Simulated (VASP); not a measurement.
## Ga4AsP3: single point with PBE

Crystal: Ga4AsP3.

```
CELL_PARAMETERS angstrom
3.93467 0.00000 0.00000
0.00000 3.93467 0.00000
0.00000 0.00000 11.12960
ATOMIC_POSITIONS crystal
Ga 0.50000 0.00000 0.86796
Ga 0.00000 0.50000 0.62257
Ga 0.50000 0.00000 0.37743
Ga 0.00000 0.50000 0.13204
P 0.00000 0.00000 0.50000
P 0.50000 0.50000 0.25466
P 0.50000 0.50000 0.74534
As 0.00000 0.00000 0.00000
```

```yaml
Program: VASP 6.6.1
Task: single point
Functional: PBE
Potentials_or_basis: VASP PAW PBE potentials, release 64 (Ga_d, P, As)
Cutoff: 520 eV
k_mesh: 8 × 8 × 4
Occupations: gaussian, width 0.02 eV
Spin: no spin polarisation
```

The pressure is 0.0 GPa and the largest force is 0.016 eV/Å. The band gap on the k mesh is 1.16 eV.

Forces in eV/Å, atoms in the order of the input:
```
Ga   0.000  0.000 -0.016
Ga   0.000  0.000  0.000
Ga   0.000  0.000  0.000
Ga   0.000  0.000  0.016
P    0.000  0.000  0.000
P    0.000  0.000  0.001
P    0.000  0.000 -0.001
As   0.000  0.000  0.000
```

Levels at points of the mesh, in eV from the valence-band top:
```csv
k point,band 34,band 35,band 36,band 37,band 38,band 39
"(0.00, 0.00, 0.00)",-0.05,0.00,0.00,1.16,1.62,1.67
"(0.50, 0.00, 0.00)",-1.13,-1.10,-0.68,1.34,1.37,2.83
"(0.50, 0.50, 0.00)",-2.59,-2.59,-2.52,1.50,1.77,1.77
"(0.00, 0.00, 0.50)",-0.78,-0.47,-0.47,1.53,1.61,2.38
"(0.50, 0.00, 0.50)",-1.31,-1.29,-0.68,2.28,2.31,2.33
"(0.50, 0.50, 0.50)",-3.00,-2.96,-2.84,2.51,2.69,2.74
```

Wall time 3.1 min on 1 thread of Intel(R) Xeon(R) Platinum 8559C (Emerald Rapids) (shared host), peak memory 0.44 GiB.

A k mesh can miss the band edges.
